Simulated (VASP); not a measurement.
# InSe (C2/m) in VASP: further runs

Runs on InSe. Level: PBE+D3(BJ). Tasks: single point, relaxation of cell and atoms.

Everything below comes from runs of VASP 6.6.1. Logs are shortened: lines on timing, memory, paths and dates and some standing lists are left out, and cuts for length are marked.

### 1 The cell of the first run

Symmetry: C2/m, No. 12, monoclinic system. The conventional cell has a = 11.894 Å, b = 4.139 Å, c = 4.492 Å, α = 90.00°, β = 110.83°, γ = 90.00°. Within 3.5 Å of In (site symmetry m) lie 5 Se at 2.69 to 3.49 Å and 1 In at 2.81 Å. Se (site symmetry m) has 5 In at 2.69 to 3.49 Å and 3 Se at 3.40 to 3.61 Å within 3.7 Å.

### 2 Single point, PBE+D3(BJ)

INCAR

```
SYSTEM = InSe
PREC = Accurate ; ENCUT = 520
EDIFF = 1E-7 ; ISMEAR = 0
SIGMA = 0.02 ; LREAL = .FALSE.
LASPH = .TRUE. ; NELM = 80
ALGO = Normal ; ISIF = 2
LWAVE = .FALSE. ; LCHARG = .FALSE.
GGA = PE ; IVDW = 12
NBANDS = 27
```

KPOINTS

```
regular mesh
0
G
  6 6 6
  0 0 0
```

POSCAR

```
InSe
1.0
    5.9467279051     -2.0697085678      0.0164507330
    5.9467279051      2.0697085678      0.0164507330
   -1.6089252820      0.0000000000      4.1943945921
In Se
2 2
Direct
    0.8848544748      0.8848544748      0.0193102444
    0.1151455252      0.1151455252      0.9806897556
    0.6527465024      0.6527465024      0.6332834003
    0.3472534976      0.3472534976      0.3667165997
```

Potentials or basis: VASP PAW PBE potentials, release 64 (In_d, Se).

Command:

```bash
> cat potpaw_PBE.64/In_d/POTCAR potpaw_PBE.64/Se/POTCAR > POTCAR
> mpirun -np 1 vasp_std > vasp.out
```

OUTCAR:

```text
SYSTEM = InSe
   PREC = Accurate
   ENCUT = 520
   EDIFF = 1E-7
   ISMEAR = 0
   LREAL = .FALSE.
   LASPH = .TRUE.
   NELM = 80
   ISIF = 2
   GGA = PE
   IVDW = 12
 IVDW          = 12

 ion  position               nearest neighbor table
   1  0.885  0.885  0.019-   3 2.69   4 2.72   4 2.72   2 2.81   2 3.77   2 3.77
   2  0.115  0.115  0.981-   4 2.69   3 2.72   3 2.72   1 2.81   1 3.77   1 3.77
   3  0.653  0.653  0.633-   1 2.69   2 2.72   2 2.72
   4  0.347  0.347  0.367-   2 2.69   1 2.72   1 2.72

  LATTYP: Found a base centered monoclinic cell.
 ALAT       =    11.8935013186
 B/A-ratio  =     0.3480402469
 C/A-ratio  =     0.3777182139
 COS(beta)  =    -0.3555602401

  Lattice vectors:

 A1 = (   5.9467279051,  -2.0697085678,   0.0164507330)
 A2 = (   5.9467279051,   2.0697085678,   0.0164507330)
 A3 = (  -1.6089252820,   0.0000000000,   4.1943945921)

Analysis of symmetry for initial positions (statically):
=====================================================================
 Subroutine PRICEL returns:
 Original cell was already a primitive cell.

 Routine SETGRP: Setting up the symmetry group for a
 base centered monoclinic supercell.

 Subroutine GETGRP returns: Found  4 space group operations
 (whereof  4 operations were pure point group operations)
 out of a pool of  4 trial point group operations.

The static configuration has the point symmetry C_2h.

Analysis of symmetry for dynamics (positions and initial velocities):
=====================================================================
 Subroutine PRICEL returns:
 Original cell was already a primitive cell.

 Routine SETGRP: Setting up the symmetry group for a
 base centered monoclinic supercell.

 Subroutine GETGRP returns: Found  4 space group operations
 (whereof  4 operations were pure point group operations)
 out of a pool of  4 trial point group operations.

The dynamic configuration has the point symmetry C_2h.

 Subroutine INISYM returns: Found  4 space group operations
 (whereof  4 operations are pure point group operations),
 and found     1 'primitive' translations

----------------------------------------------------------------------------------------

                                     Primitive cell

  volume of cell :     103.3587

  direct lattice vectors                    reciprocal lattice vectors
     5.946727905 -2.069708568  0.016450733     0.083990725 -0.241579905  0.032217952
     5.946727905  2.069708568  0.016450733     0.083990725  0.241579905  0.032217952
    -1.608925282  0.000000000  4.194394592    -0.000658836  0.000000000  0.238160707

  length of vectors
     6.296629016  6.296629016  4.492392075     0.257785355  0.257785355  0.238161618

[... 89 lines left out ...]
   NFREE  =      0    steps in history (QN), initial steepest desc. (CG)
   ISIF   =      2    stress and relaxation
   ISYM   =      2    0-nonsym 1-usesym 2-fastsym
   POTIM  = 0.5000    time-step for ionic-motion
   TEBEG  =    0.0;   TEEND  =   0.0 temperature during run
   PSTRESS=    0.0 pullay stress
   NELECT =      38.0000    total number of electrons
   NUPDOWN=      -1.0000    fix difference up-down
   EMIN   =  10.00;   EMAX   =-10.00  energy-range for DOS
   EFERMI =   0.00;   METHOD = LEGACY
   ISMEAR =     0;   SIGMA  =   0.02  broadening in eV -4-tet -1-fermi 0-gaus
   EFERMI_NEDOS =   21; number of points for ismear=-14 and -15
   IALGO  =     38    algorithm
   IMIX   =      4    mixing-type and parameters
     AMIX     =   0.40;   BMIX     =  1.00
     AMIX_MAG =   1.60;   BMIX_MAG =  1.00
  volume/ion in A,a.u.               =      25.84       174.37
  Fermi-wavevector in a.u.,A,eV,Ry     =   1.172790  2.216252 18.713953  1.375437
  Thomas-Fermi vector in A             =   2.309213
   LORBIT       =      0    0 simple, 1 ext, 2 COOP (PROOUT), +10 PAW based schemes
   GGA     = PE    functional components
   LHFCALC =     F    Hartree Fock is set to
   AEXX    =    0.0000 exact exchange contribution
   IVDW    =    12    specifies the selected vdW correction
   LEPSILON=     F    determine dielectric tensor
   LRPA    =     F    only Hartree local field effects (RPA)
 non-spin polarized calculation
 Gauss-broadening in eV      SIGMA  =   0.02
  energy-cutoff  :      520.00
  volume of cell :      103.36
 maximum number of plane-waves:      2810
   NGX = 23   NGY = 23   NGZ = 17

 number of electron      37.9999994 magnetization

 Free energy of the ion-electron system (eV)
  ---------------------------------------------------
  ext. energy  EPLUGINS =         0.00000000
  ---------------------------------------------------
  free energy    TOTEN  =       -13.98389693 eV

  energy without entropy =      -13.98389693  energy(sigma->0) =      -13.98389693

 E-fermi :   5.1898     XC(G=0):  -9.6426

 val. band max:        5.0539500297   @ k =  -0.3333  -0.3333   0.3333
 cond. band min:       5.7473905666   @ k =   0.3333   0.3333   0.0000
 fundamental gap:      0.6934405369
 Fermi energy:         5.1898201685

 k-point     1 :       0.0000    0.0000    0.0000
  band No.  band energies     occupation
      1      -9.5974      2.00000
      2      -9.5212      2.00000
      3      -9.2975      2.00000
      4      -9.2914      2.00000
      5      -9.2592      2.00000
      6      -9.2557      2.00000
[... 709 lines left out ...]
     26      12.5619      0.00000
     27      13.0144      0.00000

 [... further k-points ...]

------------------------ aborting loop because EDIFF is reached ----------------------------------------

 Edisp (eV)   -1.37738

 E8    (eV) :    -0.6339

  FORCE on cell =-STRESS in cart. coord.  units (eV):
  Direction    XX          YY          ZZ          XY          YZ          ZX
  --------------------------------------------------------------------------------------
  -------------------------------------------------------------------------------------
  Total       0.02075     0.05485     0.03883     0.00000     0.00000     0.00113
  in kB       0.32159     0.85029     0.60197     0.00000     0.00000     0.01754
  external pressure =        0.59 kB  Pullay stress =        0.00 kB

 VOLUME and BASIS-vectors are now :
 -----------------------------------------------------------------------------
  energy-cutoff  :      520.00
  volume of cell :      103.36
      direct lattice vectors                 reciprocal lattice vectors
     5.946727905 -2.069708568  0.016450733     0.083990725 -0.241579905  0.032217952
     5.946727905  2.069708568  0.016450733     0.083990725  0.241579905  0.032217952
    -1.608925282  0.000000000  4.194394592    -0.000658836  0.000000000  0.238160707

 POSITION                                       TOTAL-FORCE (eV/Angst)
 -----------------------------------------------------------------------------------
     10.49291      0.00000      0.11011         0.011202      0.000000     -0.005296
     -0.20838      0.00000      4.11719        -0.011202      0.000000      0.005296
      6.74451      0.00000      2.67772         0.005946      0.000000     -0.009251
      3.54002      0.00000      1.54958        -0.005946      0.000000      0.009251
 -----------------------------------------------------------------------------------
    total drift:                                0.000000     -0.000000      0.000000

  FREE ENERGIE OF THE ION-ELECTRON SYSTEM (eV)
  ---------------------------------------------------
  free  energy   TOTEN  =       -15.3612760892 eV

  energy  without entropy=      -15.3612760892  energy(sigma->0) =      -15.36127609
```

OSZICAR:

```text
N       E                     dE             d eps       ncg     rms          rms(c)
DAV:   1     0.334718567064E+03    0.33472E+03   -0.17738E+04  3672   0.162E+03
DAV:   2     0.249480056544E+02   -0.30977E+03   -0.30040E+03  3702   0.393E+02
DAV:   3    -0.127659241549E+02   -0.37714E+02   -0.37140E+02  4655   0.144E+02
DAV:   4    -0.143818362600E+02   -0.16159E+01   -0.16098E+01  4343   0.301E+01
DAV:   5    -0.144352864725E+02   -0.53450E-01   -0.53440E-01  5499   0.557E+00    0.620E+00
DAV:   6    -0.139997402435E+02    0.43555E+00   -0.82834E-01  5265   0.148E+01    0.376E+00
DAV:   7    -0.139843855989E+02    0.15355E-01   -0.34103E-01  5623   0.430E+00    0.119E+00
DAV:   8    -0.139832561221E+02    0.11295E-02   -0.38312E-02  5333   0.214E+00    0.507E-01
DAV:   9    -0.139838577068E+02   -0.60158E-03   -0.51810E-03  5207   0.773E-01    0.181E-01
DAV:  10    -0.139838622756E+02   -0.45688E-05   -0.44256E-04  4406   0.168E-01    0.100E-01
DAV:  11    -0.139839019035E+02   -0.39628E-04   -0.18744E-04  4651   0.142E-01    0.329E-02
DAV:  12    -0.139838964055E+02    0.54981E-05   -0.26794E-05  4794   0.473E-02    0.177E-02
DAV:  13    -0.139838968457E+02   -0.44021E-06   -0.46693E-06  5249   0.125E-02    0.871E-03
DAV:  14    -0.139838970529E+02   -0.20725E-06   -0.11530E-06  3850   0.114E-02    0.284E-03
DAV:  15    -0.139838969274E+02    0.12549E-06   -0.12435E-07  3338   0.295E-03    0.481E-04
DAV:  16    -0.139838969292E+02   -0.17535E-08   -0.15521E-08  2175   0.121E-03
   1 F= -.15361276E+02 E0= -.15361276E+02  d E =-.945337E-24
```

Run time: 1.9 min. Hardware: 1 thread of Intel Xeon 6975P-C (Granite Rapids), shared host; peak memory 0.39 GiB.

What came out:

* Free energy: -15.3613 eV
* Pressure: 0.1 GPa
* Largest force: 0.012 eV/Å
* Band gap on the k mesh: 0.69 eV (least direct gap 1.07 eV)
* Dispersion energy per atom: -0.344 eV

Forces on the atoms (eV/Å):
```
In   0.011  0.000 -0.005
In  -0.011  0.000  0.005
Se   0.006  0.000 -0.009
Se  -0.006  0.000  0.009
```

Caveat: spin-orbit coupling is left out, which moves the levels of the heavy elements. A k mesh can miss the band edges.

### 3 Relaxation of cell and atoms, PBE+D3(BJ)

INCAR

```
ALGO = Normal ; EDIFF = 1E-7
EDIFFG = -0.02 ; ENCUT = 600
GGA = PE ; IBRION = 2
ISIF = 3 ; ISMEAR = 0
IVDW = 12 ; LASPH = T
LCHARG = F ; LREAL = F
LWAVE = F ; NELM = 60
NSW = 90 ; PREC = Accurate
SIGMA = 0.02
```

KPOINTS

```
k-points
0
Gamma
  6 6 6
```

POSCAR

```
InSe
1.0
    5.9387023489     -2.0665437036      0.0095548172
    5.9387023489      2.0665437036      0.0095548172
   -1.6116724377      0.0000000000      4.2141454426
In Se
2 2
Direct
    0.8842567041      0.8842567041      0.0160167346
    0.1157432959      0.1157432959      0.9839832654
    0.6524176479      0.6524176479      0.6335442736
    0.3475823521      0.3475823521      0.3664557264
```

Potentials or basis: VASP PAW PBE potentials, release 64 (In_d, Se).

Command:

```bash
> cat potpaw_PBE.64/In_d/POTCAR potpaw_PBE.64/Se/POTCAR > POTCAR
> mpirun -np 1 vasp_std > vasp.out
```

Run time: 4.8 min. Hardware: 1 thread of Intel Xeon 6975P-C (Granite Rapids), shared host; peak memory 0.43 GiB.

It converged, with:

```yaml
Free_energy: -15.3611 eV
Relaxed_volume: 25.88 Å³/atom
Relaxed_cell: a = 6.300 Å, b = 6.300 Å, c = 4.498 Å, α = 109.59°, β = 109.59°, γ = 38.32°
Space_group_after_relaxing_to_0.1_Å: C2/m (No. 12)
Energy_gained_by_relaxing: 0.2 meV/atom
Ionic_steps: 4
Pressure_after_relaxing: 0.0 GPa
Largest_force_after_relaxing: 0.013 eV/Å
Band_gap_on_the_k_mesh: 0.67 eV (least direct gap 1.08 eV)
Dispersion_energy_per_atom: -0.344 eV
```

Forces in eV/Å, atoms in the order of the input:
```
In   0.009  0.000  0.006
In  -0.009  0.000 -0.006
Se   0.013  0.000 -0.002
Se  -0.013  0.000  0.002
```

Stress tensor (GPa, compression positive):
```
-0.02  0.00 -0.02
 0.00  0.09  0.00
-0.02  0.00 -0.05
```

Step by step:
```csv
step,energy change (eV),largest force (eV/Å),pressure (GPa),volume (Å³)
1,0.0000,0.0421,0.05,103.50
2,-0.0004,0.0181,-0.04,103.61
3,-0.0004,0.0202,-0.06,103.64
4,-0.0006,0.0127,0.00,103.52
```

Final structure:
```
CELL_PARAMETERS angstrom
5.95129 -2.06798 0.01798
5.95129 2.06798 0.01798
-1.60908 0.00000 4.20087
ATOMIC_POSITIONS crystal
In 0.88451 0.88451 0.01682
In 0.11549 0.11549 0.98318
Se 0.65240 0.65240 0.63389
Se 0.34760 0.34760 0.36611
```

Levels at points of the mesh, in eV from the valence-band top:
```tsv
k point	band 17	band 18	band 19	band 20	band 21	band 22
(0.00, 0.00, 0.00)	-2.38	-1.86	-1.57	2.44	3.56	4.12
(0.50, 0.00, 0.00)	-1.58	-1.53	-0.96	1.61	2.44	3.17
(0.50, 0.50, 0.00)	-1.25	-0.96	-0.50	0.85	2.52	2.89
(0.00, 0.00, 0.50)	-1.78	-1.23	-0.20	0.89	2.46	3.31
(0.50, 0.00, 0.50)	-2.76	-2.50	-2.00	1.86	3.20	4.30
(0.50, 0.50, 0.50)	-1.57	-1.31	-0.30	1.97	2.99	2.99
```

Caveat: spin-orbit coupling is left out, which moves the levels of the heavy elements.
